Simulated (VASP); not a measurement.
# FrCl (Fm-3m) in VASP: a series of runs

The runs below take FrCl through single point, with PBE.

Everything below comes from runs of VASP 6.6.1. Logs are shortened: lines on timing, memory, paths and dates and some standing lists are left out, and cuts for length are marked.

## 1. The cell of the first run

It takes space group Fm-3m (No. 225, cubic). The conventional cell has a = 7.094 Å, b = 7.094 Å, c = 7.094 Å, α = 90.00°, β = 90.00°, γ = 90.00°. Within 4.7 Å of Fr (site symmetry m-3m) lie 6 Cl at 3.55 Å. Within 4.7 Å of Cl (site symmetry m-3m) lie 6 Fr at 3.55 Å.

## 2. Single point, PBE (44.62 Å³/atom)

INCAR

```
  ALGO = Normal
  EDIFF = 1E-6
  ENCUT = 500
  GGA = PE
  GGA_COMPAT = False
  ISIF = 2
  ISMEAR = 0
  LASPH = True
  LCHARG = False
  LREAL = False
  LWAVE = False
  NBANDS = 15
  NELM = 120
  PREC = Accurate
  SIGMA = 0.05
```

KPOINTS

```
k-points
0
Gamma
  6 6 6
```

POSCAR

```
FrCl
1.0
    0.0000000000      3.5467519608      3.5467519608
    3.5467519608      0.0000000000      3.5467519608
    3.5467519608      3.5467519608      0.0000000000
Fr Cl
1 1
Direct
    0.5000000000      0.5000000000      0.5000000000
    0.0000000000      0.0000000000      0.0000000000
```

Potentials or basis: VASP PAW PBE potentials, release 64 (Fr_sv, Cl).

Started as:

```console
$ cat potpaw_PBE.64/Fr_sv/POTCAR potpaw_PBE.64/Cl/POTCAR > POTCAR
$ mpirun -np 1 vasp_std > vasp.out
```

OUTCAR:

```text
EDIFF = 1E-6
   ENCUT = 500
   GGA = PE
   ISIF = 2
   ISMEAR = 0
   LASPH = True
   LREAL = False
   NELM = 120
   PREC = Accurate

 ion  position               nearest neighbor table
   1  0.500  0.500  0.500-
   2  0.000  0.000  0.000-

  LATTYP: Found a face centered cubic cell.
 ALAT       =     7.0935039216

  Lattice vectors:

 A1 = (   0.0000000000,   3.5467519608,   3.5467519608)
 A2 = (   3.5467519608,   0.0000000000,   3.5467519608)
 A3 = (   3.5467519608,   3.5467519608,   0.0000000000)

Analysis of symmetry for initial positions (statically):
=====================================================================
 Subroutine PRICEL returns:
 Original cell was already a primitive cell.

 Routine SETGRP: Setting up the symmetry group for a
 face centered cubic supercell.

 Subroutine GETGRP returns: Found 48 space group operations
 (whereof 48 operations were pure point group operations)
 out of a pool of 48 trial point group operations.

The static configuration has the point symmetry O_h .

Analysis of symmetry for dynamics (positions and initial velocities):
=====================================================================
 Subroutine PRICEL returns:
 Original cell was already a primitive cell.

 Routine SETGRP: Setting up the symmetry group for a
 face centered cubic supercell.

 Subroutine GETGRP returns: Found 48 space group operations
 (whereof 48 operations were pure point group operations)
 out of a pool of 48 trial point group operations.

The dynamic configuration has the point symmetry O_h .

 Subroutine INISYM returns: Found 48 space group operations
 (whereof 48 operations are pure point group operations),
 and found     1 'primitive' translations

----------------------------------------------------------------------------------------

                                     Primitive cell

  volume of cell :      89.2324

  direct lattice vectors                    reciprocal lattice vectors
     0.000000000  3.546751961  3.546751961    -0.140974053  0.140974053  0.140974053
     3.546751961  0.000000000  3.546751961     0.140974053 -0.140974053  0.140974053
     3.546751961  3.546751961  0.000000000     0.140974053  0.140974053 -0.140974053

  length of vectors
     5.015864725  5.015864725  5.015864725     0.244174223  0.244174223  0.244174223

  position of ions in fractional coordinates (direct lattice)
     0.500000000  0.500000000  0.500000000
     0.000000000  0.000000000  0.000000000

  ion indices of the primitive-cell ions
   primitive index   ion index
                 1           1
                 2           2

----------------------------------------------------------------------------------------

 KPOINTS: k-points

Automatic generation of k-mesh.
 Grid dimensions read from file:
 generate k-points for:    6    6    6

 Generating k-lattice:

  Cartesian coordinates                     Fractional coordinates (reciprocal lattice)
    -0.023495676  0.023495676  0.023495676     0.166666667  0.000000000  0.000000000
     0.023495676 -0.023495676  0.023495676     0.000000000  0.166666667  0.000000000
     0.023495676  0.023495676 -0.023495676     0.000000000  0.000000000  0.166666667

  Length of vectors
     0.040695704  0.040695704  0.040695704

  Shift w.r.t. Gamma in fractional coordinates (k-lattice)
     0.000000000  0.000000000  0.000000000

 Subroutine IBZKPT returns following result:
 ===========================================

 Found     16 irreducible k-points:

 Following reciprocal coordinates:
            Coordinates               Weight
  0.000000  0.000000  0.000000      1.000000
  0.166667  0.000000  0.000000      8.000000
  0.333333  0.000000  0.000000      8.000000
  0.500000  0.000000  0.000000      4.000000
  0.166667  0.166667  0.000000      6.000000
  0.333333  0.166667  0.000000     24.000000
[... 8 lines left out ...]
 -0.333333  0.333333  0.166667     24.000000
 -0.333333  0.500000  0.166667     12.000000
   k-points           NKPTS =     16   k-points in BZ     NKDIM =     16   number of bands    NBANDS=     15
   number of dos      NEDOS =    301   number of ions     NIONS =      2
   total plane-waves  NPLWV =  64000
   dimension x,y,z NGX =    40 NGY =   40 NGZ =   40
   dimension x,y,z NGXF=    80 NGYF=   80 NGZF=   80
   ions per type =               1   1
   NGX,Y,Z   is equivalent  to a cutoff of  13.26, 13.26, 13.26 a.u.
   NGXF,Y,Z  is equivalent  to a cutoff of  26.52, 26.52, 26.52 a.u.
 SYSTEM =  unknown system
   PREC   = accura    normal or accurate (medium, high low for compatibility)
   ISTART =      0    job   : 0-new  1-cont  2-samecut
   ICHARG =      2    charge: 1-file 2-atom 10-const
   ISPIN  =      1    spin polarized calculation?
   LNONCOLLINEAR =      F non collinear calculations
   LSORBIT =      F    spin-orbit coupling
   LASPH  =      T    aspherical Exc in radial PAW
   ENCUT  =  500.0 eV  36.75 Ry    6.06 a.u.   9.15  9.15  9.15*2*pi/ulx,y,z
   NELM   =    120;   NELMIN=  2; NELMDL= -5     # of ELM steps
   EDIFF  = 0.1E-05   stopping-criterion for ELM
   LREAL  =      F    real-space projection
   EDIFFG = 0.1E-04   stopping-criterion for IOM
   NSW    =      0    number of steps for IOM
   IBRION =     -1    ionic relax: 0-MD 1-quasi-New 2-CG
   NFREE  =      0    steps in history (QN), initial steepest desc. (CG)
   ISIF   =      2    stress and relaxation
   ISYM   =      2    0-nonsym 1-usesym 2-fastsym
   POTIM  = 0.5000    time-step for ionic-motion
   TEBEG  =    0.0;   TEEND  =   0.0 temperature during run
   PSTRESS=    0.0 pullay stress
   NELECT =      16.0000    total number of electrons
   NUPDOWN=      -1.0000    fix difference up-down
   EMIN   =  10.00;   EMAX   =-10.00  energy-range for DOS
   EFERMI =   0.00;   METHOD = LEGACY
   ISMEAR =     0;   SIGMA  =   0.05  broadening in eV -4-tet -1-fermi 0-gaus
   EFERMI_NEDOS =   21; number of points for ismear=-14 and -15
   IALGO  =     38    algorithm
   IMIX   =      4    mixing-type and parameters
     AMIX     =   0.40;   BMIX     =  1.00
     AMIX_MAG =   1.60;   BMIX_MAG =  1.00
  volume/ion in A,a.u.               =      44.62       301.08
  Fermi-wavevector in a.u.,A,eV,Ry     =   0.923154  1.744508 11.595058  0.852213
  Thomas-Fermi vector in A             =   2.048759
   LORBIT       =      0    0 simple, 1 ext, 2 COOP (PROOUT), +10 PAW based schemes
   GGA     = PE    functional components
   LHFCALC =     F    Hartree Fock is set to
   AEXX    =    0.0000 exact exchange contribution
   IVDW    =     0    specifies the selected vdW correction
   LEPSILON=     F    determine dielectric tensor
   LRPA    =     F    only Hartree local field effects (RPA)
 non-spin polarized calculation
 Gauss-broadening in eV      SIGMA  =   0.05
  energy-cutoff  :      500.00
  volume of cell :       89.23
 maximum number of plane-waves:      2285
 NGX is ok and might be reduce to    40
   NGX = 19   NGY = 19   NGZ = 19

 number of electron      15.9999998 magnetization

 Free energy of the ion-electron system (eV)
  ---------------------------------------------------
  ext. energy  EPLUGINS =         0.00000000
  ---------------------------------------------------
  free energy    TOTEN  =        -6.35397806 eV

  energy without entropy =       -6.35397806  energy(sigma->0) =       -6.35397806

 E-fermi :  -0.8385     XC(G=0):  -7.3223

 val. band max:       -1.0975247933   @ k =   0.5000   0.5000   0.0000
 cond. band min:       3.2042670192   @ k =   0.0000   0.0000   0.0000
 fundamental gap:      4.3017918125
 Fermi energy:        -0.8385359374

 k-point     1 :       0.0000    0.0000    0.0000
  band No.  band energies     occupation
      1     -22.1512      2.00000
      2     -13.1772      2.00000
      3      -5.8465      2.00000
      4      -5.8465      2.00000
      5      -5.8465      2.00000
      6      -1.2876      2.00000
      7      -1.2876      2.00000
      8      -1.2876      2.00000
      9       3.2043      0.00000
     10       5.8829      0.00000
     11       5.8829      0.00000
     12       5.8829      0.00000
     13       6.9642      0.00000
     14       6.9642      0.00000
     15       8.6986      0.00000

 k-point     2 :       0.1667    0.0000    0.0000
  band No.  band energies     occupation
      1     -22.1457      2.00000
      2     -13.1878      2.00000
      3      -5.8938      2.00000
      4      -5.8479      2.00000
      5      -5.8479      2.00000
      6      -1.4949      2.00000
      7      -1.3850      2.00000
      8      -1.3850      2.00000
      9       3.8426      0.00000
     10       5.7179      0.00000
     11       6.1882      0.00000
     12       6.1882      0.00000
     13       7.3693      0.00000
     14       7.3693      0.00000
     15       9.6378      0.00000

 k-point     3 :       0.3333    0.0000    0.0000
  band No.  band energies     occupation
      1     -22.1346      2.00000
      2     -13.2089      2.00000
      3      -5.9876      2.00000
      4      -5.8501      2.00000
      5      -5.8501      2.00000
      6      -1.8242      2.00000
      7      -1.5686      2.00000
      8      -1.5686      2.00000
      9       5.1245      0.00000
     10       5.9322      0.00000
     11       7.0158      0.00000
     12       7.0158      0.00000
     13       8.3885      0.00000
     14       8.3885      0.00000
     15      10.3221      0.00000
[... 199 lines left out ...]
 k-point    15 :      -0.3333    0.3333    0.1667
  band No.  band energies     occupation
      1     -22.1243      2.00000
      2     -13.1955      2.00000
      3      -6.2009      2.00000
      4      -6.1707      2.00000
      5      -5.8864      2.00000
      6      -1.7303      2.00000
      7      -1.3165      2.00000
      8      -1.2844      2.00000
      9       5.6474      0.00000
     10       5.8491      0.00000
     11       7.2312      0.00000
     12       7.6440      0.00000
     13       8.7067      0.00000
     14       9.3499      0.00000
     15       9.7143      0.00000

 k-point    16 :      -0.3333    0.5000    0.1667
  band No.  band energies     occupation
      1     -22.1228      2.00000
      2     -13.1837      2.00000
      3      -6.3496      2.00000
      4      -6.1754      2.00000
      5      -5.9378      2.00000
      6      -1.5801      2.00000
      7      -1.1828      2.00000
      8      -1.1337      2.00000
      9       4.9162      0.00000
     10       6.5647      0.00000
     11       6.6167      0.00000
     12       7.7773      0.00000
     13       8.7809      0.00000
     14       9.7030      0.00000
     15      10.0696      0.00000

------------------------ aborting loop because EDIFF is reached ----------------------------------------

  FORCE on cell =-STRESS in cart. coord.  units (eV):
  Direction    XX          YY          ZZ          XY          YZ          ZX
  --------------------------------------------------------------------------------------
  -------------------------------------------------------------------------------------
  Total        0.4115391      0.4115391      0.4115391      0.0000000      0.0000000     -0.0000000
  in kB        7.3892306      7.3892306      7.3892306      0.0000000      0.0000000     -0.0000000
  external PRESSURE =       7.3892306 kB  Pullay stress =       0.0000000 kB

 VOLUME and BASIS-vectors are now :
 -----------------------------------------------------------------------------
  energy-cutoff  :      500.00
  volume of cell :       89.23
      direct lattice vectors                 reciprocal lattice vectors
     0.000000000  3.546751961  3.546751961    -0.140974053  0.140974053  0.140974053
     3.546751961  0.000000000  3.546751961     0.140974053 -0.140974053  0.140974053
     3.546751961  3.546751961  0.000000000     0.140974053  0.140974053 -0.140974053

 POSITION                                       TOTAL-FORCE (eV/Angst)
 -----------------------------------------------------------------------------------
      3.54675      3.54675      3.54675        -0.000000      0.000000      0.000000
      0.00000      0.00000      0.00000         0.000000     -0.000000     -0.000000
 -----------------------------------------------------------------------------------
    total drift:                                0.000000     -0.000000     -0.000000

  FREE ENERGIE OF THE ION-ELECTRON SYSTEM (eV)
  ---------------------------------------------------
  free  energy   TOTEN  =        -6.3539780574 eV

  energy  without entropy=       -6.3539780574  energy(sigma->0) =       -6.35397806
```

Run time: 76 s. Hardware: 1 thread of Intel Xeon 8259CL, shared host; peak memory 0.25 GiB.

What came out:

```
Free energy            : -6.3540 eV
Pressure               : 0.7 GPa
Band gap on the k mesh : 4.30 eV (least direct gap 4.49 eV)
```

Levels at points of the mesh, in eV from the valence-band top:
```csv
k point,band 5,band 6,band 7,band 8,band 9,band 10,band 11,band 12
"(0.00, 0.00, 0.00)",-4.75,-0.19,-0.19,-0.19,4.30,6.98,6.98,6.98
"(0.50, 0.00, 0.00)",-4.75,-0.86,-0.56,-0.56,6.64,7.80,8.83,8.83
"(0.50, 0.50, 0.00)",-4.99,-0.10,-0.10,0.00,5.36,6.99,8.99,9.22
```

Caveat: spin-orbit coupling is left out, which moves the levels of the heavy elements.

## 3. Single point, PBE

This run uses another cell than the first one, of 47.21 Å³/atom.

INCAR

```
PREC = Accurate
ENCUT = 500
EDIFF = 1E-6
ISMEAR = 0
SIGMA = 0.05
LREAL = F
LASPH = T
NELM = 120
ALGO = Normal
ISIF = 2
LWAVE = F
LCHARG = T
GGA = PE
LELF = T
LVHAR = T
NBANDS = 15
GGA_COMPAT = F
```

KPOINTS

```
Automatic mesh
0
Gamma
  6 6 6
```

POSCAR

```
FrCl
1.0
    0.0000000000      3.6142668521      3.6142668521
    3.6142668521      0.0000000000      3.6142668521
    3.6142668521      3.6142668521      0.0000000000
Fr Cl
1 1
Direct
    0.5000000000      0.5000000000      0.5000000000
    0.0000000000      0.0000000000      0.0000000000
```

Potentials or basis: VASP PAW PBE potentials, release 64 (Fr_sv, Cl).

Started as:

```console
$ cat potpaw_PBE.64/Fr_sv/POTCAR potpaw_PBE.64/Cl/POTCAR > POTCAR
$ mpirun -np 1 vasp_std > vasp.out
```

OUTCAR:

```text
PREC = Accurate
   ENCUT = 500
   EDIFF = 1E-6
   ISMEAR = 0
   LREAL = F
   LASPH = T
   NELM = 120
   ISIF = 2
   GGA = PE

 ion  position               nearest neighbor table
   1  0.500  0.500  0.500-
   2  0.000  0.000  0.000-

  LATTYP: Found a face centered cubic cell.
 ALAT       =     7.2285337042

  Lattice vectors:

 A1 = (   0.0000000000,   3.6142668521,   3.6142668521)
 A2 = (   3.6142668521,   0.0000000000,   3.6142668521)
 A3 = (   3.6142668521,   3.6142668521,   0.0000000000)

Analysis of symmetry for initial positions (statically):
=====================================================================
 Subroutine PRICEL returns:
 Original cell was already a primitive cell.

 Routine SETGRP: Setting up the symmetry group for a
 face centered cubic supercell.

 Subroutine GETGRP returns: Found 48 space group operations
 (whereof 48 operations were pure point group operations)
 out of a pool of 48 trial point group operations.

The static configuration has the point symmetry O_h .
[... 162 lines left out ...]
      1     -22.5057      2.00000
      2     -13.3556      2.00000
      3      -6.1999      2.00000
      4      -6.1999      2.00000
      5      -6.1999      2.00000
      6      -1.5067      2.00000
      7      -1.5067      2.00000
      8      -1.5067      2.00000
      9       2.8390      0.00000
     10       5.6114      0.00000
     11       5.6114      0.00000
     12       5.6114      0.00000
     13       6.6448      0.00000
     14       6.6448      0.00000
[... 257 lines left out ...]
      2     -13.3571      2.00000
      3      -6.6127      2.00000
      4      -6.4688      2.00000
      5      -6.2811      2.00000
      6      -1.7664      2.00000
      7      -1.4411      2.00000
      8      -1.4111      2.00000
      9       4.6737      0.00000
     10       6.1471      0.00000
     11       6.1961      0.00000
     12       7.2803      0.00000
     13       8.3188      0.00000
     14       9.1696      0.00000
     15       9.5564      0.00000

------------------------ aborting loop because EDIFF is reached ----------------------------------------

  FORCE on cell =-STRESS in cart. coord.  units (eV):
  Direction    XX          YY          ZZ          XY          YZ          ZX
  --------------------------------------------------------------------------------------
  -------------------------------------------------------------------------------------
  Total       -0.0160050     -0.0160050     -0.0160050     -0.0000000     -0.0000000      0.0000000
  in kB       -0.2715669     -0.2715669     -0.2715669     -0.0000000     -0.0000000      0.0000000
  external PRESSURE =      -0.2715669 kB  Pullay stress =       0.0000000 kB

 VOLUME and BASIS-vectors are now :
 -----------------------------------------------------------------------------
  energy-cutoff  :      500.00
  volume of cell :       94.43
      direct lattice vectors                 reciprocal lattice vectors
     0.000000000  3.614266852  3.614266852    -0.138340643  0.138340643  0.138340643
     3.614266852  0.000000000  3.614266852     0.138340643 -0.138340643  0.138340643
     3.614266852  3.614266852  0.000000000     0.138340643  0.138340643 -0.138340643

 POSITION                                       TOTAL-FORCE (eV/Angst)
 -----------------------------------------------------------------------------------
      3.61427      3.61427      3.61427        -0.000000     -0.000000      0.000000
      0.00000      0.00000      0.00000         0.000000      0.000000      0.000000
 -----------------------------------------------------------------------------------
    total drift:                                0.000000     -0.000000     -0.000000

  FREE ENERGIE OF THE ION-ELECTRON SYSTEM (eV)
  ---------------------------------------------------
  free  energy   TOTEN  =        -6.3657373445 eV

  energy  without entropy=       -6.3657373445  energy(sigma->0) =       -6.36573734
```

OSZICAR:

```text
N       E                     dE             d eps       ncg     rms          rms(c)
DAV:   1     0.919247074982E+02    0.91925E+02   -0.56050E+03   480   0.817E+02
DAV:   2     0.190427162097E+01   -0.90020E+02   -0.81570E+02   777   0.162E+02
DAV:   3    -0.672108725735E+01   -0.86254E+01   -0.85723E+01   641   0.522E+01
DAV:   4    -0.687901232769E+01   -0.15793E+00   -0.15788E+00   742   0.707E+00
DAV:   5    -0.688173137940E+01   -0.27191E-02   -0.27190E-02   749   0.796E-01    0.292E+00
DAV:   6    -0.638987730560E+01    0.49185E+00   -0.66878E-01   585   0.432E+00    0.179E+00
DAV:   7    -0.634775238549E+01    0.42125E-01   -0.21386E-01   599   0.220E+00    0.150E+00
DAV:   8    -0.635830450688E+01   -0.10552E-01   -0.17904E-02   614   0.759E-01    0.504E-01
DAV:   9    -0.636421186822E+01   -0.59074E-02   -0.59677E-03   508   0.488E-01    0.176E-01
DAV:  10    -0.636524413948E+01   -0.10323E-02   -0.61945E-04   629   0.146E-01    0.955E-02
DAV:  11    -0.636571688945E+01   -0.47275E-03   -0.39292E-04   529   0.130E-01    0.339E-02
DAV:  12    -0.636573466400E+01   -0.17775E-04   -0.17492E-05   713   0.276E-02    0.571E-03
DAV:  13    -0.636573678654E+01   -0.21225E-05   -0.20341E-06   542   0.103E-02    0.520E-03
DAV:  14    -0.636573734448E+01   -0.55794E-06   -0.36062E-07   436   0.439E-03
   1 F= -.63657373E+01 E0= -.63657373E+01  d E =-.388000E-15
```

stdout:

```text
POSCAR found type information on POSCAR FrCl
 POSCAR found :  2 types and       2 ions
 scaLAPACK will be used
 LDA part: xc-table for (Slater+PW92), standard interpolation
 POSCAR, INCAR and KPOINTS ok, starting setup
 FFT: planning ... GRIDC
 FFT: planning ... GRID_SOFT
 FFT: planning ... GRID
 WAVECAR not read
 entering main loop
```

It took 58 s on 1 thread of Intel Xeon 8259CL, shared host; peak memory 0.26 GiB.

What came out:

| Quantity | Value |
| --- | --- |
| Free energy | -6.3657 eV |
| Pressure | 0.0 GPa |
| Band gap on the k mesh | 4.22 eV (least direct gap 4.35 eV) |

Caveat: spin-orbit coupling is left out, which moves the levels of the heavy elements. A k mesh can miss the band edges.
